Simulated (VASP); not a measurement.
# LaC (Fm-3m) in VASP: single point with PBE

Aim: the single point of LaC with PBE.

Everything below comes from runs of VASP 6.6.1. Logs are shortened: lines on timing, memory, paths and dates and some standing lists are left out, and cuts for length are marked.

### Step 1. The cell of the first run

It takes space group Fm-3m (No. 225, cubic). Conventional cell: a = 5.437 Å, b = 5.437 Å, c = 5.437 Å, α = 90.00°, β = 90.00°, γ = 90.00°. Within 3.6 Å of La (site symmetry m-3m) lie 6 C at 2.72 Å. Within 3.6 Å of C (site symmetry m-3m) lie 6 La at 2.72 Å.

### Step 2. Single point, PBE (20.09 Å³/atom)

File INCAR:

```
SYSTEM = LaC
PREC = Accurate
ENCUT = 600
EDIFF = 1E-6
ISMEAR = 0
SIGMA = 0.05
LREAL = .False.
LASPH = .True.
NELM = 200
ALGO = Normal
ISIF = 2
LWAVE = .False.
LCHARG = .False.
GGA = PE
NBANDS = 14
GGA_COMPAT = .False.
LMAXMIX = 6
```

File KPOINTS:

```
regular mesh
0
Gamma
  12 12 12
  0 0 0
```

File POSCAR:

```
LaC
1.0
    0.0000000000      2.7183286329      2.7183286329
    2.7183286329      0.0000000000      2.7183286329
    2.7183286329      2.7183286329      0.0000000000
La C
1 1
Direct
    0.5000000000      0.5000000000      0.5000000000
    0.0000000000      0.0000000000      0.0000000000
```

Potentials or basis: VASP PAW PBE potentials, release 64 (La, C).

On the command line:

```bash
$ cat potpaw_PBE.64/La/POTCAR potpaw_PBE.64/C/POTCAR > POTCAR
$ mpirun -np 1 vasp_std > vasp.out
```

OUTCAR:

```text
SYSTEM = LaC
   PREC = Accurate
   ENCUT = 600
   EDIFF = 1E-6
   ISMEAR = 0
   LREAL = .False.
   LASPH = .True.
   NELM = 200
   ISIF = 2
   GGA = PE

 ion  position               nearest neighbor table
   1  0.500  0.500  0.500-   2 2.72   2 2.72   2 2.72   2 2.72   2 2.72   2 2.72
   2  0.000  0.000  0.000-   1 2.72   1 2.72   1 2.72   1 2.72   1 2.72   1 2.72

  LATTYP: Found a face centered cubic cell.
 ALAT       =     5.4366572658

  Lattice vectors:

 A1 = (   0.0000000000,   2.7183286329,   2.7183286329)
 A2 = (   2.7183286329,   0.0000000000,   2.7183286329)
 A3 = (   2.7183286329,   2.7183286329,   0.0000000000)

Analysis of symmetry for initial positions (statically):
=====================================================================
 Subroutine PRICEL returns:
 Original cell was already a primitive cell.

 Routine SETGRP: Setting up the symmetry group for a
 face centered cubic supercell.

 Subroutine GETGRP returns: Found 48 space group operations
 (whereof 48 operations were pure point group operations)
 out of a pool of 48 trial point group operations.

The static configuration has the point symmetry O_h .

Analysis of symmetry for dynamics (positions and initial velocities):
=====================================================================
 Subroutine PRICEL returns:
 Original cell was already a primitive cell.

 Routine SETGRP: Setting up the symmetry group for a
 face centered cubic supercell.

 Subroutine GETGRP returns: Found 48 space group operations
 (whereof 48 operations were pure point group operations)
 out of a pool of 48 trial point group operations.

The dynamic configuration has the point symmetry O_h .

 Subroutine INISYM returns: Found 48 space group operations
 (whereof 48 operations are pure point group operations),
 and found     1 'primitive' translations

----------------------------------------------------------------------------------------

                                     Primitive cell

  volume of cell :      40.1731

  direct lattice vectors                    reciprocal lattice vectors
     0.000000000  2.718328633  2.718328633    -0.183936553  0.183936553  0.183936553
     2.718328633  0.000000000  2.718328633     0.183936553 -0.183936553  0.183936553
     2.718328633  2.718328633  0.000000000     0.183936553  0.183936553 -0.183936553

  length of vectors
     3.844297220  3.844297220  3.844297220     0.318587456  0.318587456  0.318587456

  position of ions in fractional coordinates (direct lattice)
     0.500000000  0.500000000  0.500000000
     0.000000000  0.000000000  0.000000000

  ion indices of the primitive-cell ions
   primitive index   ion index
                 1           1
                 2           2

----------------------------------------------------------------------------------------

 KPOINTS: regular mesh

Automatic generation of k-mesh.
 Grid dimensions read from file:
 generate k-points for:   12   12   12

 Generating k-lattice:

  Cartesian coordinates                     Fractional coordinates (reciprocal lattice)
    -0.015328046  0.015328046  0.015328046     0.083333333  0.000000000  0.000000000
     0.015328046 -0.015328046  0.015328046     0.000000000  0.083333333  0.000000000
     0.015328046  0.015328046 -0.015328046     0.000000000  0.000000000  0.083333333

  Length of vectors
     0.026548955  0.026548955  0.026548955

  Shift w.r.t. Gamma in fractional coordinates (k-lattice)
     0.000000000  0.000000000  0.000000000

 Subroutine IBZKPT returns following result:
 ===========================================

 Found     72 irreducible k-points:

 Following reciprocal coordinates:
            Coordinates               Weight
  0.000000  0.000000  0.000000      1.000000
  0.083333  0.000000  0.000000      8.000000
  0.166667  0.000000  0.000000      8.000000
  0.250000  0.000000  0.000000      8.000000
  0.333333  0.000000  0.000000      8.000000
  0.416667  0.000000  0.000000      8.000000
[... 16 lines left out ...]
  0.500000  0.166667  0.000000     24.000000
 -0.416667  0.166667  0.000000     24.000000
 [... further k-points ...]
   k-points           NKPTS =     72   k-points in BZ     NKDIM =     72   number of bands    NBANDS=     14
   number of dos      NEDOS =    301   number of ions     NIONS =      2
   total plane-waves  NPLWV =  32768
   dimension x,y,z NGX =    32 NGY =   32 NGZ =   32
   dimension x,y,z NGXF=    64 NGYF=   64 NGZF=   64
   ions per type =               1   1
   NGX,Y,Z   is equivalent  to a cutoff of  13.84, 13.84, 13.84 a.u.
   NGXF,Y,Z  is equivalent  to a cutoff of  27.68, 27.68, 27.68 a.u.
 SYSTEM =  LaC
   PREC   = accura    normal or accurate (medium, high low for compatibility)
   ISTART =      0    job   : 0-new  1-cont  2-samecut
   ICHARG =      2    charge: 1-file 2-atom 10-const
   ISPIN  =      1    spin polarized calculation?
   LNONCOLLINEAR =      F non collinear calculations
   LSORBIT =      F    spin-orbit coupling
   LASPH  =      T    aspherical Exc in radial PAW
   ENCUT  =  600.0 eV  44.10 Ry    6.64 a.u.   7.68  7.68  7.68*2*pi/ulx,y,z
   NELM   =    200;   NELMIN=  2; NELMDL= -5     # of ELM steps
   EDIFF  = 0.1E-05   stopping-criterion for ELM
   LREAL  =      F    real-space projection
   EDIFFG = 0.1E-04   stopping-criterion for IOM
   NSW    =      0    number of steps for IOM
   IBRION =     -1    ionic relax: 0-MD 1-quasi-New 2-CG
   NFREE  =      0    steps in history (QN), initial steepest desc. (CG)
   ISIF   =      2    stress and relaxation
   ISYM   =      2    0-nonsym 1-usesym 2-fastsym
   POTIM  = 0.5000    time-step for ionic-motion
   TEBEG  =    0.0;   TEEND  =   0.0 temperature during run
   PSTRESS=    0.0 pullay stress
   NELECT =      15.0000    total number of electrons
   NUPDOWN=      -1.0000    fix difference up-down
   EMIN   =  10.00;   EMAX   =-10.00  energy-range for DOS
   EFERMI =   0.00;   METHOD = LEGACY
   ISMEAR =     0;   SIGMA  =   0.05  broadening in eV -4-tet -1-fermi 0-gaus
   EFERMI_NEDOS =   21; number of points for ismear=-14 and -15
   IALGO  =     38    algorithm
   IMIX   =      4    mixing-type and parameters
     AMIX     =   0.40;   BMIX     =  1.00
     AMIX_MAG =   1.60;   BMIX_MAG =  1.00
  volume/ion in A,a.u.               =      20.09       135.55
  Fermi-wavevector in a.u.,A,eV,Ry     =   1.178854  2.227711 18.907967  1.389696
  Thomas-Fermi vector in A             =   2.315175
   LORBIT       =      0    0 simple, 1 ext, 2 COOP (PROOUT), +10 PAW based schemes
   GGA     = PE    functional components
   LHFCALC =     F    Hartree Fock is set to
   AEXX    =    0.0000 exact exchange contribution
   IVDW    =     0    specifies the selected vdW correction
   LEPSILON=     F    determine dielectric tensor
   LRPA    =     F    only Hartree local field effects (RPA)
 non-spin polarized calculation
 Gauss-broadening in eV      SIGMA  =   0.05
  energy-cutoff  :      600.00
  volume of cell :       40.17
 maximum number of plane-waves:      1363
   NGX = 15   NGY = 15   NGZ = 15

 number of electron      15.0000000 magnetization

 Free energy of the ion-electron system (eV)
  ---------------------------------------------------
  ext. energy  EPLUGINS =         0.00000000
  ---------------------------------------------------
  free energy    TOTEN  =       -13.35260966 eV

  energy without entropy =      -13.34754317  energy(sigma->0) =      -13.35007641

 E-fermi :   7.2489     XC(G=0): -10.3982

 val. band max:        7.2463327714   @ k =  -0.4167   0.4167   0.0833
 cond. band min:       7.2559777859   @ k =   0.5000   0.4167   0.0833
 fundamental gap:      0.0096450145
 Fermi energy:         7.2488679181

 k-point     1 :       0.0000    0.0000    0.0000
  band No.  band energies     occupation
      1     -23.9252      2.00000
      2      -7.1234      2.00000
      3      -7.1234      2.00000
      4      -7.1234      2.00000
      5      -1.4130      2.00000
      6       7.7544      0.00000
      7       7.7544      0.00000
      8       7.7544      0.00000
      9       9.9608      0.00000
     10       9.9608      0.00000
     11       9.9608      0.00000
     12      10.3374      0.00000
     13      11.3473      0.00000
     14      11.3473      0.00000

 k-point     2 :       0.0833    0.0000    0.0000
  band No.  band energies     occupation
      1     -23.9142      2.00000
      2      -7.2528      2.00000
      3      -7.1312      2.00000
      4      -7.1312      2.00000
      5      -1.2602      2.00000
      6       7.4597      0.00000
      7       7.5689      0.00000
      8       7.5689      0.00000
      9       9.7485      0.00000
     10      10.0541      0.00000
     11      10.0541      0.00000
     12      10.6332      0.00000
     13      11.3337      0.00000
     14      11.3393      0.00000

 k-point     3 :       0.1667    0.0000    0.0000
  band No.  band energies     occupation
      1     -23.8840      2.00000
      2      -7.5789      2.00000
      3      -7.1523      2.00000
      4      -7.1523      2.00000
      5      -0.8675      2.00000
      6       6.7714      2.00000
      7       7.1393      1.99805
      8       7.1393      1.99805
      9       9.6312      0.00000
     10      10.2814      0.00000
     11      10.2814      0.00000
     12      10.9571      0.00000
     13      11.2850      0.00000
     14      11.2863      0.00000
[... 324 lines left out ...]
 k-point    23 :       0.5000    0.1667    0.0000
  band No.  band energies     occupation
      1     -23.7439      2.00000
      2      -8.4835      2.00000
      3      -7.4596      2.00000
      4      -7.3283      2.00000
      5       0.0507      2.00000
      6       5.3359      2.00000
      7       6.3808      2.00000
      8       6.4364      2.00000
      9       9.9783      0.00000
     10      10.7581      0.00000
     11      10.8075      0.00000
     12      11.1207      0.00000
     13      11.1683      0.00000
     14      11.2429      0.00000

 k-point    24 :      -0.4167    0.1667    0.0000
  band No.  band energies     occupation
      1     -23.7410      2.00000
      2      -8.5023      2.00000
      3      -7.5105      2.00000
      4      -7.2908      2.00000
      5       0.1438      2.00000
      6       5.1802      2.00000
      7       6.1717      2.00000
      8       6.5689      2.00000
      9      10.3865      0.00000
     10      10.6181      0.00000
     11      10.7451      0.00000
     12      11.1175      0.00000
     13      11.1965      0.00000
     14      11.2480      0.00000

 [... further k-points ...]

------------------------ aborting loop because EDIFF is reached ----------------------------------------

  FORCE on cell =-STRESS in cart. coord.  units (eV):
  Direction    XX          YY          ZZ          XY          YZ          ZX
  --------------------------------------------------------------------------------------
  -------------------------------------------------------------------------------------
  Total       -0.0553996     -0.0553996     -0.0553996      0.0000000      0.0000000      0.0000000
  in kB       -2.2094359     -2.2094359     -2.2094359      0.0000000      0.0000000      0.0000000
  external PRESSURE =      -2.2094359 kB  Pullay stress =       0.0000000 kB

 VOLUME and BASIS-vectors are now :
 -----------------------------------------------------------------------------
  energy-cutoff  :      600.00
  volume of cell :       40.17
      direct lattice vectors                 reciprocal lattice vectors
     0.000000000  2.718328633  2.718328633    -0.183936553  0.183936553  0.183936553
     2.718328633  0.000000000  2.718328633     0.183936553 -0.183936553  0.183936553
     2.718328633  2.718328633  0.000000000     0.183936553  0.183936553 -0.183936553

 POSITION                                       TOTAL-FORCE (eV/Angst)
 -----------------------------------------------------------------------------------
      2.71833      2.71833      2.71833        -0.000000      0.000000     -0.000000
      0.00000      0.00000      0.00000         0.000000     -0.000000      0.000000
 -----------------------------------------------------------------------------------
    total drift:                                0.000000     -0.000000      0.000000

  FREE ENERGIE OF THE ION-ELECTRON SYSTEM (eV)
  ---------------------------------------------------
  free  energy   TOTEN  =       -13.3526096597 eV

  energy  without entropy=      -13.3475431660  energy(sigma->0) =      -13.35007641
```

It took 38 s on 1 thread of Intel Xeon (Emerald Rapids), shared host; peak memory 0.23 GiB.

What came out:

```
Free energy            : -13.3526 eV
Pressure               : -0.2 GPa
Band gap on the k mesh : zero (an odd number of electrons rules out a gap without spin polarisation)
```

Caveat: spin-orbit coupling is left out, which moves the levels of the heavy elements; an odd number of electrons without spin polarisation forces a metal; a magnetic or distorted state may lie lower.
